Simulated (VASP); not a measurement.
Here is a VASP 6.6.1 calculation.

File INCAR:

```
PREC = Accurate
ENCUT = 500
EDIFF = 1E-6
ISMEAR = 0
SIGMA = 0.01
LREAL = F
LASPH = T
NELM = 120
ALGO = Normal
ISIF = 2
LWAVE = F
LCHARG = T
GGA = PS
LELF = T
LVHAR = T
NBANDS = 19
GGA_COMPAT = F
```

File KPOINTS:

```
regular mesh
0
Gamma
  4 4 4
```

File POSCAR:

```
SrCl2
1.0
    2.0857437787      1.2042047321      6.1350482707
   -2.0857437787      1.2042047321      6.1350482707
    0.0000000000     -2.4084094643      6.1350482707
Sr Cl
1 2
Direct
    0.0002014273      0.0002014273      0.0002014273
    0.4227725672      0.4227725672      0.4227725672
    0.2436926722      0.2436926722      0.2436926722
```

Potentials or basis: VASP PAW PBE potentials, release 64 (Sr_sv, Cl).

The run is started by

```bash
$ cat potpaw_PBE.64/Sr_sv/POTCAR potpaw_PBE.64/Cl/POTCAR > POTCAR
$ mpirun -np 1 vasp_std > vasp.out
```

(1) Estimate the largest force.

(2) Estimate the pressure.

Results:

(1) 0.144 eV/Å.

(2) -0.3 GPa.

Caveat: the k points lie up to 0.44 Å⁻¹ apart; the PAW data sets were made with another functional, which shifts forces and pressure a little.

Time and hardware: the PBEsol single point behind this (3 atoms in its input) took 48 s of wall time on one MPI rank of Intel Xeon (Emerald Rapids). The host was shared with other jobs, which can slow a run.
